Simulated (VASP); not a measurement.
# TiCo (Pm-3m) in VASP: further runs

Aim: see how the results for TiCo move with the level of theory and the settings. Levels: PBE, LDA. Tasks: single point.

All numbers are computed with VASP 6.6.1; they aren't measurements. Logs are shortened: lines on timing, memory, paths and dates and some standing lists are left out, and cuts for length are marked.

### 1 The cell of the first run

The structure is cubic, space group Pm-3m (No. 221). The conventional cell has a = 3.024 Å, b = 3.024 Å, c = 3.024 Å, α = 90.00°, β = 90.00°, γ = 90.00°. Within 3.5 Å of Ti (site symmetry m-3m) lie 8 Co at 2.62 Å and 6 Ti at 3.02 Å. Co (site symmetry m-3m) has 8 Ti at 2.62 Å and 6 Co at 3.02 Å within 3.5 Å.

### 2 Single point, PBE, non-collinear spin, typed start, spin-orbit coupling (13.83 Å³/atom)

INCAR reads:

```
  PREC = Accurate
  ENCUT = 520
  EDIFF = 1E-6
  ISMEAR = 0
  SIGMA = 0.05
  LREAL = F
  LASPH = T
  NELM = 150
  ALGO = Normal
  ISIF = 2
  LWAVE = F
  LCHARG = F
  MAGMOM = 0 0 0.05 0 0 1.05
  LORBIT = 11
  LSORBIT = T
  GGA_COMPAT = F
  LORBMOM = T
  LMAXMIX = 4
  GGA = PE
  NBANDS = 33
```

KPOINTS reads:

```
Automatic mesh
0
Gamma
  12 12 12
```

POSCAR reads:

```
TiCo
1.0
    3.0242845822      0.0000000000      0.0000000000
    0.0000000000      3.0242845822      0.0000000000
    0.0000000000      0.0000000000      3.0242845822
Ti Co
1 1
Direct
    0.0000000000      0.0000000000      0.0000000000
    0.5000000000      0.5000000000      0.5000000000
```

Potentials or basis: VASP PAW PBE potentials, release 64 (Ti_sv, Co).

Started as:

```bash
cat potpaw_PBE.64/Ti_sv/POTCAR potpaw_PBE.64/Co/POTCAR > POTCAR
mpirun -np 1 vasp_ncl > vasp.out
```

OUTCAR:

```text
PREC = Accurate
   ENCUT = 520
   EDIFF = 1E-6
   ISMEAR = 0
   LREAL = F
   LASPH = T
   NELM = 150
   ISIF = 2
   LORBIT = 11
   LSORBIT = T
   GGA = PE

 ion  position               nearest neighbor table
   1  0.000  0.000  0.000-   2 2.62   2 2.62   2 2.62   2 2.62   2 2.62   2 2.62   2 2.62   2 2.62

   2  0.500  0.500  0.500-   1 2.62   1 2.62   1 2.62   1 2.62   1 2.62   1 2.62   1 2.62   1 2.62

  LATTYP: Found a simple cubic cell.
 ALAT       =     3.0242845822

  Lattice vectors:

 A1 = (   3.0242845822,   0.0000000000,   0.0000000000)
 A2 = (   0.0000000000,   3.0242845822,   0.0000000000)
 A3 = (   0.0000000000,   0.0000000000,   3.0242845822)

Analysis of symmetry for initial positions (statically):
=====================================================================
 Subroutine PRICEL returns:
 Original cell was already a primitive cell.

 Routine SETGRP: Setting up the symmetry group for a
 simple cubic supercell.

 Subroutine GETGRP returns: Found 48 space group operations
 (whereof 48 operations were pure point group operations)
 out of a pool of 48 trial point group operations.

The static configuration has the point symmetry O_h .

Analysis of symmetry for dynamics (positions and initial velocities):
=====================================================================
 Subroutine PRICEL returns:
 Original cell was already a primitive cell.

 Routine SETGRP: Setting up the symmetry group for a
 simple cubic supercell.

 Subroutine GETGRP returns: Found 48 space group operations
 (whereof 48 operations were pure point group operations)
 out of a pool of 48 trial point group operations.

The dynamic configuration has the point symmetry O_h .

Analysis of structural, dynamic, and magnetic symmetry:
=====================================================================
 Subroutine PRICEL returns:
 Original cell was already a primitive cell.

 Routine SETGRP: Setting up the symmetry group for a
 simple cubic supercell.

 Subroutine GETGRP returns: Found  8 space group operations
 (whereof  8 operations were pure point group operations)
 out of a pool of 48 trial point group operations.

The overall configuration has the point symmetry C_4h.

 Subroutine INISYM returns: Found  8 space group operations
 (whereof  8 operations are pure point group operations),
[... 1042 lines left out ...]
      0.00000      0.00000      0.00000         0.000000      0.000000      0.000000
      1.51214      1.51214      1.51214         0.000000      0.000000      0.000000
 -----------------------------------------------------------------------------------
    total drift:                                0.000000     -0.000000     -0.000000

  FREE ENERGIE OF THE ION-ELECTRON SYSTEM (eV)
  ---------------------------------------------------
  free  energy   TOTEN  =       -15.6648818383 eV

  energy  without entropy=      -15.6621919208  energy(sigma->0) =      -15.66353688

 orbital moment (x)

 # of ion     p       d       tot
 ----------------------------------------
  1         0.000  -0.000  -0.000
  2         0.000   0.000   0.000
 ----------------------------------------
            0.000   0.000   0.000

 orbital moment (y)

 # of ion     p       d       tot
 ----------------------------------------
  1        -0.000  -0.000  -0.000
  2        -0.000  -0.000  -0.000
 ----------------------------------------
           -0.000  -0.000  -0.000

 orbital moment (z)

 # of ion     p       d       tot
 ----------------------------------------
  1         0.000   0.005   0.006
  2         0.000   0.039   0.039
 ----------------------------------------
            0.001   0.044   0.045

 Spin-Orbit-Coupling matrix elements

 Ion:    1  E_soc:     -0.0117119
 l=   1
     0.0000000    -0.0017803    -0.0017791
    -0.0017803     0.0000000    -0.0017803
    -0.0017791    -0.0017803     0.0000000
 l=   2
     0.0000000    -0.0000385     0.0000000    -0.0000385    -0.0001338
    -0.0000385     0.0000000    -0.0000986    -0.0000426    -0.0000328
     0.0000000    -0.0000986     0.0000000    -0.0000986     0.0000000
    -0.0000385    -0.0000426    -0.0000986     0.0000000    -0.0000328
    -0.0001338    -0.0000328     0.0000000    -0.0000328     0.0000000
 l=   3
     0.0000000     0.0000000     0.0000000     0.0000000     0.0000000     0.0000000     0.0000000
     0.0000000     0.0000000     0.0000000     0.0000000     0.0000000     0.0000000     0.0000000
     0.0000000     0.0000000     0.0000000     0.0000000     0.0000000     0.0000000     0.0000000
     0.0000000     0.0000000     0.0000000     0.0000000     0.0000000     0.0000000     0.0000000
     0.0000000     0.0000000     0.0000000     0.0000000     0.0000000     0.0000000     0.0000000
     0.0000000     0.0000000     0.0000000     0.0000000     0.0000000     0.0000000     0.0000000
     0.0000000     0.0000000     0.0000000     0.0000000     0.0000000     0.0000000     0.0000000

 Ion:    2  E_soc:     -0.0160343
 l=   1
     0.0000000    -0.0002614    -0.0002566
    -0.0002614     0.0000000    -0.0002614
    -0.0002566    -0.0002614     0.0000000
 l=   2
     0.0000000    -0.0003400     0.0000000    -0.0003400    -0.0020894
    -0.0003400     0.0000000    -0.0015465    -0.0003432    -0.0005160
     0.0000000    -0.0015465     0.0000000    -0.0015465     0.0000000
    -0.0003400    -0.0003432    -0.0015465     0.0000000    -0.0005160
    -0.0020894    -0.0005160     0.0000000    -0.0005160     0.0000000
 l=   3
     0.0000000     0.0000000     0.0000000     0.0000000     0.0000000     0.0000000     0.0000000
     0.0000000     0.0000000     0.0000000     0.0000000     0.0000000     0.0000000     0.0000000
     0.0000000     0.0000000     0.0000000     0.0000000     0.0000000     0.0000000     0.0000000
     0.0000000     0.0000000     0.0000000     0.0000000     0.0000000     0.0000000     0.0000000
     0.0000000     0.0000000     0.0000000     0.0000000     0.0000000     0.0000000     0.0000000
     0.0000000     0.0000000     0.0000000     0.0000000     0.0000000     0.0000000     0.0000000
     0.0000000     0.0000000     0.0000000     0.0000000     0.0000000     0.0000000     0.0000000

 total charge

# of ion       s       p       d       tot
------------------------------------------
    1        2.239   6.167   1.827  10.234
    2        0.511   0.440   7.274   8.224
--------------------------------------------------
tot          2.750   6.607   9.101  18.458

 magnetization (x)

# of ion       s       p       d       tot
------------------------------------------
    1        0.000   0.000   0.000   0.000
    2       -0.000   0.000  -0.000  -0.000
--------------------------------------------------
tot         -0.000   0.000  -0.000  -0.000

 magnetization (y)

# of ion       s       p       d       tot
------------------------------------------
    1        0.000  -0.000  -0.000  -0.000
    2        0.000  -0.000   0.000  -0.000
--------------------------------------------------
tot          0.000  -0.000  -0.000  -0.000

 magnetization (z)

# of ion       s       p       d       tot
------------------------------------------
    1       -0.003  -0.014  -0.029  -0.045
    2        0.028  -0.005   0.994   1.018
--------------------------------------------------
tot          0.026  -0.019   0.966   0.973
```

stdout:

```text
POSCAR found type information on POSCAR TiCo
 POSCAR found :  2 types and       2 ions
 scaLAPACK will be used
 LDA part: xc-table for (Slater+PW92), standard interpolation
 POSCAR, INCAR and KPOINTS ok, starting setup
 FFT: planning ... GRIDC
 FFT: planning ... GRID_SOFT
 FFT: planning ... GRID
 WAVECAR not read
 entering main loop
```

It took 5.6 min on 1 thread of Intel Xeon 6975P-C (Granite Rapids), shared host; peak memory 0.48 GiB.

Results:

```yaml
Free_energy: -15.6649 eV
Pressure: -6.3 GPa
Net_moment: 0.91 μB per cell
Valence_electrons_inside_the_program's_atomic_spheres: Ti 10.23; Co 8.22
```

Moments on the atoms (μB; x, y, z):
```
Ti   0.00  0.00 -0.04
Co   0.00  0.00  1.02
```

Caveat: the cell stands under tension.

### 3 Single point, PBE, non-collinear spin, typed start, spin-orbit coupling

This run uses another cell than the first one, of 13.30 Å³/atom.

INCAR reads:

```
  PREC = Accurate
  ENCUT = 520
  EDIFF = 1E-6
  ISMEAR = -5
  SIGMA = 0.1
  LREAL = False
  LASPH = True
  NELM = 150
  ALGO = Normal
  ISIF = 2
  LWAVE = False
  LCHARG = False
  LNONCOLLINEAR = True
  MAGMOM = 0 0 0.32 0 0 1.35
  LORBIT = 11
  LSORBIT = True
  GGA_COMPAT = False
  LORBMOM = True
  LMAXMIX = 4
  GGA = PE
  NBANDS = 33
```

KPOINTS is that of step 2.

POSCAR reads:

```
TiCo
1.0
    2.9850037129      0.0000000000      0.0000000000
    0.0000000000      2.9850037129      0.0000000000
    0.0000000000      0.0000000000      2.9850037129
Ti Co
1 1
Direct
    0.0000000000      0.0000000000      0.0000000000
    0.5000000000      0.5000000000      0.5000000000
```

Potentials or basis: VASP PAW PBE potentials, release 64 (Ti_sv, Co).

Started as:

```bash
cat potpaw_PBE.64/Ti_sv/POTCAR potpaw_PBE.64/Co/POTCAR > POTCAR
mpirun -np 1 vasp_ncl > vasp.out
```

Wall time 15 min (1 thread of Oxide Virtual Turin-like, shared host); peak memory 0.45 GiB.

It converged, with:

```
Free energy                                           : -15.6892 eV
Pressure                                              : -0.2 GPa
Net moment                                            : 0.90 μB per cell
Valence electrons inside the program's atomic spheres : Ti 10.29; Co 8.29
```

Moments on the atoms (μB; x, y, z):
```
Ti   0.00  0.00 -0.03
Co   0.00  0.00  0.97
```

### 4 Single point, LDA, non-collinear spin, typed start, spin-orbit coupling

This run uses another cell than the first one, of 13.30 Å³/atom.

INCAR reads:

```
SYSTEM = TiCo
PREC = Accurate
ENCUT = 520
EDIFF = 1E-6
ISMEAR = 0
SIGMA = 0.05
LREAL = .FALSE.
LASPH = .TRUE.
NELM = 150
ALGO = Normal
ISIF = 2
LWAVE = .FALSE.
LCHARG = .FALSE.
MAGMOM = 0 0 0.32 0 0 1.35
LORBIT = 11
LSORBIT = .TRUE.
GGA_COMPAT = .FALSE.
LORBMOM = .TRUE.
LMAXMIX = 4
NBANDS = 33
```

KPOINTS reads:

```
Automatic mesh
0
G
  12 12 12
  0 0 0
```

POSCAR is that of step 3.

Potentials or basis: VASP PAW LDA potentials, release 64 (Ti_sv, Co).

Started as:

```bash
cat potpaw_LDA.64/Ti_sv/POTCAR potpaw_LDA.64/Co/POTCAR > POTCAR
mpirun -np 1 vasp_ncl > vasp.out
```

Run time: 6.7 min. Hardware: 1 thread of Oxide Virtual Turin-like, shared host; peak memory 0.4 GiB.

It converged, with:

* Free energy: -17.4988 eV
* Pressure: -15.0 GPa
* Net moment: 0.30 μB per cell
* Valence electrons inside the program's atomic spheres: Ti 10.30; Co 8.32

Moments on the atoms (μB; x, y, z):
```
Ti  0.00 0.00 0.01
Co  0.00 0.00 0.28
```

Caveat: the cell stands under tension.

### 5 The runs side by side

| level | potentials or basis | cell | smearing | pressure (GPa) | moment (μB) |
| --- | --- | --- | --- | --- | --- |
| PBE | VASP PAW PBE potentials, release 64 (Ti_sv, Co) | a = 3.024 Å, 2 atoms | gaussian 0.05 eV | -6.3 | 0.91 |
| PBE | VASP PAW PBE potentials, release 64 (Ti_sv, Co) | a = 2.985 Å, 2 atoms | tetrahedron | -0.2 | 0.90 |
| LDA | VASP PAW LDA potentials, release 64 (Ti_sv, Co) | a = 2.985 Å, 2 atoms | gaussian 0.05 eV | -15.0 | 0.30 |

Alike in all rows: task single point; spin non-collinear, typed start, SOC; k mesh 12 × 12 × 12; cutoff (eV) 520.

Caveats: the cell stands under tension (at least some runs).

Absolute energies hang on the potentials; compare differences alone.
